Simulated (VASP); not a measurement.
# CmTe2 (P-3m1) in VASP: further runs, part 2 of 2

VASP 6.6.1.

## (3) Single point, PBEsol, collinear spin (49.55 Å³/atom)

This run uses another cell than the first one.

INCAR

```
PREC = Accurate ; ENCUT = 520
EDIFF = 1E-6 ; ISMEAR = 0
SIGMA = 0.05 ; LREAL = False
LASPH = True ; NELM = 150
ALGO = Normal ; ISIF = 2
LWAVE = False ; LCHARG = False
ISPIN = 2 ; MAGMOM = 7.18 0 0
LORBIT = 11 ; LMAXMIX = 6
GGA = PS ; NBANDS = 26
```

KPOINTS

```
regular mesh
0
Gamma
  8 8 4
```

POSCAR

```
CmTe2
1.0
    4.2703406043      0.0000000000      0.0000000000
   -2.1351703022      3.6982234462      0.0000000000
    0.0000000000      0.0000000000      9.4133176407
Cm Te
1 2
Direct
    0.0000000000      0.0000000000      0.0000000000
    0.3333333333      0.6666666667      0.1863307253
    0.6666666667      0.3333333333      0.8136692747
```

Potentials or basis: VASP PAW PBE potentials, release 64 (Cm, Te).

The run is started by

```
$ cat potpaw_PBE.64/Cm/POTCAR potpaw_PBE.64/Te/POTCAR > POTCAR
$ mpirun -np 1 vasp_std > vasp.out
```

OUTCAR:

```text
PREC = Accurate
   ENCUT = 520
   EDIFF = 1E-6
   ISMEAR = 0
   LREAL = False
   LASPH = True
   NELM = 150
   ISIF = 2
   ISPIN = 2
   LORBIT = 11
   GGA = PS

 ion  position               nearest neighbor table
   1  0.000  0.000  0.000-   2 3.03   3 3.03   3 3.03   2 3.03   3 3.03   2 3.03
   2  0.333  0.667  0.186-   1 3.03   1 3.03   1 3.03
   3  0.667  0.333  0.814-   1 3.03   1 3.03   1 3.03

  LATTYP: Found a hexagonal cell.
 ALAT       =     4.2703406043
 C/A-ratio  =     2.2043482038

  Lattice vectors:

 A1 = (   4.2703406043,   0.0000000000,   0.0000000000)
 A2 = (  -2.1351703022,   3.6982234462,   0.0000000000)
 A3 = (   0.0000000000,   0.0000000000,   9.4133176407)

Analysis of symmetry for initial positions (statically):
=====================================================================
 Subroutine PRICEL returns:
 Original cell was already a primitive cell.
[... 1592 lines left out ...]

------------------------ aborting loop because EDIFF is reached ----------------------------------------

  FORCE on cell =-STRESS in cart. coord.  units (eV):
  Direction    XX          YY          ZZ          XY          YZ          ZX
  --------------------------------------------------------------------------------------
  -------------------------------------------------------------------------------------
  Total       -0.2290061     -0.2290061     -0.1961360      0.0000000      0.0000000      0.0000000
  in kB       -2.4680806     -2.4680806     -2.1138279      0.0000000      0.0000000      0.0000000
  external PRESSURE =      -2.3499964 kB  Pullay stress =       0.0000000 kB

 VOLUME and BASIS-vectors are now :
 -----------------------------------------------------------------------------
  energy-cutoff  :      520.00
  volume of cell :      148.66
      direct lattice vectors                 reciprocal lattice vectors
     4.270340604  0.000000000  0.000000000     0.234173358  0.135200051  0.000000000
    -2.135170302  3.698223446  0.000000000     0.000000000  0.270400103  0.000000000
     0.000000000  0.000000000  9.413317641     0.000000000  0.000000000  0.106232472

 POSITION                                       TOTAL-FORCE (eV/Angst)
 -----------------------------------------------------------------------------------
      0.00000      0.00000      0.00000         0.000000      0.000000      0.000000
     -0.00000      2.46548      1.75399         0.000000     -0.000000     -0.026569
      2.13517      1.23274      7.65933        -0.000000      0.000000      0.026569
 -----------------------------------------------------------------------------------
    total drift:                                0.000000     -0.000000     -0.000000

  FREE ENERGIE OF THE ION-ELECTRON SYSTEM (eV)
  ---------------------------------------------------
  free  energy   TOTEN  =       -27.4874989443 eV

  energy  without entropy=      -27.4860989469  energy(sigma->0) =      -27.48679895

 total charge

# of ion       s       p       d       f       tot
--------------------------------------------------
    1        2.176   6.232   0.774   6.996  16.179
    2        1.376   2.026   0.019   0.000   3.421
    3        1.376   2.026   0.019   0.000   3.421
--------------------------------------------------
tot          4.928  10.285   0.811   6.996  23.020

 magnetization (x)

# of ion       s       p       d       f       tot
--------------------------------------------------
    1        0.026  -0.109   0.130   6.477   6.524
    2       -0.007  -0.235   0.004   0.000  -0.238
    3       -0.007  -0.235   0.004   0.000  -0.238
--------------------------------------------------
tot          0.012  -0.579   0.138   6.477   6.048
```

OSZICAR:

```text
N       E                     dE             d eps       ncg     rms          rms(c)
DAV:   1     0.214614268743E+03    0.21461E+03   -0.12017E+04  3640   0.107E+03
DAV:   2     0.565925929008E+01   -0.20896E+03   -0.19694E+03  4560   0.257E+02
[... 32 lines left out ...]
DAV:  35    -0.274876245499E+02    0.83808E-04   -0.76687E-05  5940   0.934E-02    0.132E-01
DAV:  36    -0.274875612829E+02    0.63267E-04   -0.36090E-05  5100   0.825E-02    0.934E-02
DAV:  37    -0.274875135107E+02    0.47772E-04   -0.45081E-05  4830   0.900E-02    0.537E-02
DAV:  38    -0.274875044284E+02    0.90823E-05   -0.20578E-05  5710   0.374E-02    0.213E-02
DAV:  39    -0.274874990491E+02    0.53793E-05   -0.71568E-06  4722   0.394E-02    0.641E-03
DAV:  40    -0.274874989443E+02    0.10479E-06   -0.19438E-06  3330   0.798E-03
   1 F= -.27487499E+02 E0= -.27486799E+02  d E =-.140000E-02  mag=     6.0003
```

stdout:

```text
POSCAR found type information on POSCAR CmTe
 POSCAR found :  2 types and       3 ions
 scaLAPACK will be used
 -----------------------------------------------------------------------------
|                                                                             |
|                                                                             |
|     You enforced a specific xc type in the INCAR file but a different       |
|     I HOPE YOU KNOW WHAT YOU ARE DOING!                                     |
|                                                                             |
 -----------------------------------------------------------------------------

 LDA part: xc-table for (Slater+PW92), standard interpolation
 POSCAR, INCAR and KPOINTS ok, starting setup
 FFT: planning ... GRIDC
 FFT: planning ... GRID_SOFT
 FFT: planning ... GRID
 WAVECAR not read
 entering main loop
```

Run time: 5.6 min. Hardware: 1 thread of Intel Xeon 6975P-C (Granite Rapids), shared host; peak memory 0.46 GiB.

Results:

| Item | Value |
| --- | --- |
| Free energy | -27.4875 eV |
| Pressure | -0.2 GPa |
| Largest force | 0.027 eV/Å |
| Band gap on the k mesh | zero (filled and empty bands overlap) |
| Net moment | 6.00 μB per cell |
| Site moments | Cm +6.52; Te -0.24 μB |
| Valence electrons inside the program's atomic spheres | Cm 16.18; Te 3.42 |

Forces on the atoms (eV/Å):
```
Cm   0.000  0.000  0.000
Te   0.000  0.000 -0.027
Te   0.000  0.000  0.027
```

Levels at points of the mesh, in eV from the Fermi level:
Spin up:
| k point | band 14 | band 15 | band 16 | band 17 | band 18 | band 19 | band 20 | band 21 | band 22 | band 23 |
| --- | --- | --- | --- | --- | --- | --- | --- | --- | --- | --- |
| (0.00, 0.00, 0.00) | -1.90 | -1.32 | -1.32 | 0.34 | 1.14 | 1.14 | 2.52 | 2.52 | 2.68 | 4.04 |
| (0.50, 0.00, 0.00) | -1.93 | -1.77 | -1.41 | -1.30 | -0.26 | 0.18 | 1.55 | 4.10 | 4.40 | 5.24 |
| (0.00, 0.00, 0.50) | -1.90 | -1.32 | -1.32 | 0.15 | 1.13 | 1.13 | 2.52 | 2.52 | 2.76 | 5.03 |
| (0.50, 0.00, 0.50) | -1.93 | -1.78 | -1.42 | -1.30 | -0.21 | 0.19 | 1.53 | 4.10 | 4.40 | 5.17 |
Spin down:
```
           k point  band 10  band 11  band 12  band 13  band 14  band 15
(0.00, 0.00, 0.00)    -0.87    -0.18    -0.18     1.50     1.68     1.68
(0.50, 0.00, 0.00)    -1.25    -0.90    -0.58     1.49     1.52     1.61
(0.00, 0.00, 0.50)    -1.00    -0.18    -0.18     1.50     1.68     1.68
(0.50, 0.00, 0.50)    -1.26    -0.86    -0.57     1.49     1.52     1.61
```

Caveat: the magnetic or orbital state may not be the lowest; the PAW data sets were made with another functional, which shifts forces and pressure a little; spin-orbit coupling is left out, which moves the levels of the heavy elements.
